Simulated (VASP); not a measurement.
# InPd (Pm-3m) in VASP: a series of runs

The runs below take InPd through relaxation of cell and atoms, single point, with PBEsol.

All numbers are computed with VASP 6.6.1; they aren't measurements. Logs are shortened: lines on timing, memory, paths and dates and some standing lists are left out, and cuts for length are marked.

### 1 The cell of the first run

Symmetry: Pm-3m, No. 221, cubic system. The conventional cell has a = 3.272 Å, b = 3.272 Å, c = 3.272 Å, α = 90.00°, β = 90.00°, γ = 90.00°. Within 3.7 Å of In (site symmetry m-3m) lie 8 Pd at 2.83 Å and 6 In at 3.27 Å. Within 3.7 Å of Pd (site symmetry m-3m) lie 8 In at 2.83 Å and 6 Pd at 3.27 Å.

### 2 Relaxation of cell and atoms, PBEsol

The input, INCAR:

```
ALGO = Normal
EDIFF = 1E-7
EDIFFG = -0.01
ENCUT = 500
GGA = PS
GGA_COMPAT = F
IBRION = 2
ISIF = 3
ISMEAR = 0
LASPH = T
LCHARG = F
LREAL = F
LWAVE = F
NELM = 120
NELMIN = 4
NSW = 80
PREC = Accurate
SIGMA = 0.1
```

The input, KPOINTS:

```
k-points
0
Gamma
  8 8 8
```

The input, POSCAR:

```
InPd
1.0
    3.2718850000      0.0000000000      0.0000000000
    0.0000000000      3.2718850000      0.0000000000
    0.0000000000      0.0000000000      3.2718850000
In Pd
1 1
Direct
    0.0000000000      0.0000000000      0.0000000000
    0.5000000000      0.5000000000      0.5000000000
```

Potentials or basis: VASP PAW PBE potentials, release 64 (In_d, Pd).

The run is started by

```bash
> cat potpaw_PBE.64/In_d/POTCAR potpaw_PBE.64/Pd/POTCAR > POTCAR
> mpirun -np 1 vasp_std > vasp.out
```

OUTCAR:

```text
EDIFF = 1E-7
   EDIFFG = -0.01
   ENCUT = 500
   GGA = PS
   IBRION = 2
   ISIF = 3
   ISMEAR = 0
   LASPH = T
   LREAL = F
   NELM = 120
   NELMIN = 4
   NSW = 80
   PREC = Accurate

 ion  position               nearest neighbor table
   1  0.000  0.000  0.000-   2 2.83   2 2.83   2 2.83   2 2.83   2 2.83   2 2.83   2 2.83   2 2.83

   2  0.500  0.500  0.500-   1 2.83   1 2.83   1 2.83   1 2.83   1 2.83   1 2.83   1 2.83   1 2.83

  LATTYP: Found a simple cubic cell.
 ALAT       =     3.2718850000

  Lattice vectors:

 A1 = (   3.2718850000,   0.0000000000,   0.0000000000)
 A2 = (   0.0000000000,   3.2718850000,   0.0000000000)
 A3 = (   0.0000000000,   0.0000000000,   3.2718850000)

Analysis of symmetry for initial positions (statically):
=====================================================================
 Subroutine PRICEL returns:
 Original cell was already a primitive cell.

 Routine SETGRP: Setting up the symmetry group for a
 simple cubic supercell.

 Subroutine GETGRP returns: Found 48 space group operations
 (whereof 48 operations were pure point group operations)
 out of a pool of 48 trial point group operations.

The static configuration has the point symmetry O_h .

Analysis of symmetry for dynamics (positions and initial velocities):
=====================================================================
 Subroutine PRICEL returns:
 Original cell was already a primitive cell.

 Routine SETGRP: Setting up the symmetry group for a
 simple cubic supercell.

 Subroutine GETGRP returns: Found 48 space group operations
 (whereof 48 operations were pure point group operations)
 out of a pool of 48 trial point group operations.

The dynamic configuration has the point symmetry O_h .

 Subroutine INISYM returns: Found 48 space group operations
 (whereof 48 operations are pure point group operations),
 and found     1 'primitive' translations

----------------------------------------------------------------------------------------

                                     Primitive cell

  volume of cell :      35.0263

  direct lattice vectors                    reciprocal lattice vectors
     3.271885000  0.000000000  0.000000000     0.305634214  0.000000000  0.000000000
     0.000000000  3.271885000  0.000000000     0.000000000  0.305634214  0.000000000
     0.000000000  0.000000000  3.271885000     0.000000000  0.000000000  0.305634214

  length of vectors
     3.271885000  3.271885000  3.271885000     0.305634214  0.305634214  0.305634214

  position of ions in fractional coordinates (direct lattice)
     0.000000000  0.000000000  0.000000000
     0.500000000  0.500000000  0.500000000

  ion indices of the primitive-cell ions
[... 100 lines left out ...]
   GGA     = PS    functional components
   LHFCALC =     F    Hartree Fock is set to
   AEXX    =    0.0000 exact exchange contribution
   IVDW    =     0    specifies the selected vdW correction
   LEPSILON=     F    determine dielectric tensor
   LRPA    =     F    only Hartree local field effects (RPA)
 conjugate gradient relaxation of ions
 non-spin polarized calculation
 Gauss-broadening in eV      SIGMA  =   0.10
  energy-cutoff  :      500.00
  volume of cell :       35.03
 maximum number of plane-waves:       912
 NGX is ok and might be reduce to    24

--------------------------------------- Ionic step        1  -------------------------------------------

 number of electron      22.9999997 magnetization

 Free energy of the ion-electron system (eV)
  ---------------------------------------------------
  ext. energy  EPLUGINS =         0.00000000
  ---------------------------------------------------
  free energy    TOTEN  =        -9.99618810 eV

  energy without entropy =       -9.98837846  energy(sigma->0) =       -9.99228328

------------------------ aborting loop because EDIFF is reached ----------------------------------------

  FORCE on cell =-STRESS in cart. coord.  units (eV):
  Direction    XX          YY          ZZ          XY          YZ          ZX
  --------------------------------------------------------------------------------------
  -------------------------------------------------------------------------------------
  Total       -0.6262025     -0.6262025     -0.6262025      0.0000000      0.0000000     -0.0000000
  in kB      -28.6438411    -28.6438411    -28.6438411      0.0000000      0.0000000     -0.0000000
  external PRESSURE =     -28.6438411 kB  Pullay stress =       0.0000000 kB
[... 59 lines left out ...]
--------------------------------------- Ionic step        3  -------------------------------------------

 number of electron      22.9999988 magnetization

 Free energy of the ion-electron system (eV)
  ---------------------------------------------------
  ext. energy  EPLUGINS =         0.00000000
  ---------------------------------------------------
  free energy    TOTEN  =       -10.00321420 eV

  energy without entropy =       -9.99545770  energy(sigma->0) =       -9.99933595

 E-fermi :  10.5577     XC(G=0): -12.5293

 val. band max:       10.5304203228   @ k =   0.3750   0.3750   0.1250
 cond. band min:      10.6213322160   @ k =   0.5000   0.5000   0.5000
 fundamental gap:      0.0909118931
 Fermi energy:        10.5577387767

 k-point     1 :       0.0000    0.0000    0.0000
  band No.  band energies     occupation
      1      -4.2700      2.00000
      2      -4.2700      2.00000
      3      -3.8291      2.00000
      4      -3.8291      2.00000
      5      -3.8291      2.00000
      6       0.3655      2.00000
      7       6.7460      2.00000
      8       6.7460      2.00000
      9       8.3488      2.00000
     10       8.3488      2.00000
     11       8.3488      2.00000
     12      14.8663      0.00000
     13      14.8663      0.00000
     14      14.8663      0.00000
[... 401 lines left out ...]
      2      -4.0113      2.00000
      3      -3.9992      2.00000
      4      -3.9773      2.00000
      5      -3.6583      2.00000
      6       4.3961      2.00000
      7       6.5696      2.00000
      8       6.9960      2.00000
      9       7.4441      2.00000
     10       8.3530      2.00000
     11       9.0464      2.00000
     12       9.6094      2.00000
     13      12.9637      0.00000
     14      14.2173      0.00000
     15      18.5549      0.00000

 [... further k-points ...]

------------------------ aborting loop because EDIFF is reached ----------------------------------------

  FORCE on cell =-STRESS in cart. coord.  units (eV):
  Direction    XX          YY          ZZ          XY          YZ          ZX
  --------------------------------------------------------------------------------------
  -------------------------------------------------------------------------------------
  Total        0.0032164      0.0032164      0.0032164      0.0000000     -0.0000000      0.0000000
  in kB        0.1504097      0.1504097      0.1504097      0.0000000     -0.0000000      0.0000000
  external PRESSURE =       0.1504097 kB  Pullay stress =       0.0000000 kB
[... 17 lines left out ...]
  FREE ENERGIE OF THE ION-ELECTRON SYSTEM (eV)
  ---------------------------------------------------
  free  energy   TOTEN  =       -10.0032142023 eV

  energy  without entropy=       -9.9954577042  energy(sigma->0) =       -9.99933595

 reached required accuracy - stopping structural energy minimisation
```

CONTCAR:

```text
InPd
   1.00000000000000
     3.2479052633175440    0.0000000000000000   -0.0000000000000000
     0.0000000000000000    3.2479052633175440   -0.0000000000000000
     0.0000000000000000    0.0000000000000000    3.2479052633175440
  In              Pd
     1     1
Direct
     0.0000000000000000    0.0000000000000000    0.0000000000000000
     0.5000000000000000    0.5000000000000000    0.5000000000000000

  0.00000000E+00  0.00000000E+00  0.00000000E+00
  0.00000000E+00  0.00000000E+00  0.00000000E+00
```

Run time: 21 s. Hardware: 1 thread of Intel Xeon 8481C, shared host; peak memory 0.16 GiB.

Results:

```
Free energy                           : -10.0032 eV
Relaxed volume                        : 17.13 Å³/atom
Relaxed cell                          : a = 3.248 Å, b = 3.248 Å, c = 3.248 Å, α = 90.00°, β = 90.00°, γ = 90.00°
Space group after relaxing (to 0.1 Å) : Pm-3m (No. 221)
Energy gained by relaxing             : 3.5 meV/atom
Ionic steps                           : 3
Pressure after relaxing               : 0.0 GPa
Band gap on the k mesh                : zero (an odd number of electrons rules out a gap without spin polarisation)
```

The path:
| step | energy change (eV) | largest force (eV/Å) | pressure (GPa) | volume (Å³) |
| --- | --- | --- | --- | --- |
| 1 | 0.0000 | 0.0000 | -2.86 | 35.03 |
| 2 | 0.0014 | 0.0000 | 3.48 | 33.46 |
| 3 | -0.0070 | 0.0000 | 0.02 | 34.26 |

Final structure:
```
In Pd
1.0
     3.24791    0.00000    0.00000
     0.00000    3.24791    0.00000
     0.00000    0.00000    3.24791
In Pd
1 1
Direct
  0.00000 0.00000 0.00000
  0.50000 0.50000 0.50000
```

Caveat: the PAW data sets were made with another functional, which shifts forces and pressure a little; spin-orbit coupling is left out, which moves the levels of the heavy elements.

### 3 Single point, PBEsol

This run uses another cell than the first one, of 17.11 Å³/atom.

The input, INCAR:

```
SYSTEM = InPd
PREC = Accurate
ENCUT = 500
EDIFF = 1E-6
ISMEAR = 0
SIGMA = 0.1
LREAL = .False.
LASPH = .True.
NELM = 120
ALGO = Normal
ISIF = 2
LWAVE = .False.
LCHARG = .True.
GGA = PS
LELF = .True.
LVHAR = .True.
NBANDS = 18
GGA_COMPAT = .False.
```

The input, KPOINTS:

```
Automatic mesh
0
Gamma
  8 8 8
  0 0 0
```

The input, POSCAR:

```
InPd
1.0
    3.2465201378      0.0000000000      0.0000000000
    0.0000000000      3.2465201378      0.0000000000
    0.0000000000      0.0000000000      3.2465201378
In Pd
1 1
Direct
    0.0000000000      0.0000000000      0.0000000000
    0.5000000000      0.5000000000      0.5000000000
```

Potentials or basis: VASP PAW PBE potentials, release 64 (In_d, Pd).

The run is started by

```bash
> cat potpaw_PBE.64/In_d/POTCAR potpaw_PBE.64/Pd/POTCAR > POTCAR
> mpirun -np 1 vasp_std > vasp.out
```

It took 10 s on 1 thread of Intel Xeon 8481C, shared host; peak memory 0.15 GiB.

It converged, with:

| Item | Value |
| --- | --- |
| Free energy | -10.0027 eV |
| Pressure | 0.2 GPa |
| Band gap on the k mesh | zero (an odd number of electrons rules out a gap without spin polarisation) |

Levels at points of the mesh, in eV from the Fermi level:
```csv
k point,band 9,band 10,band 11,band 12,band 13,band 14,band 15,band 16
"(0.00, 0.00, 0.00)",-2.21,-2.21,-2.21,4.31,4.31,4.31,9.78,10.86
"(0.50, 0.00, 0.00)",-3.25,-3.25,-2.30,-1.02,9.83,9.83,10.08,10.94
"(0.50, 0.50, 0.00)",-2.63,-2.35,-2.35,-1.61,1.67,2.62,9.69,11.46
"(0.50, 0.50, 0.50)",-1.57,-1.57,0.07,3.89,3.89,3.89,4.59,4.59
```

Caveat: the PAW data sets were made with another functional, which shifts forces and pressure a little; spin-orbit coupling is left out, which moves the levels of the heavy elements.

The gap in the log of VASP goes by the Fermi energy; the results here count the filled bands.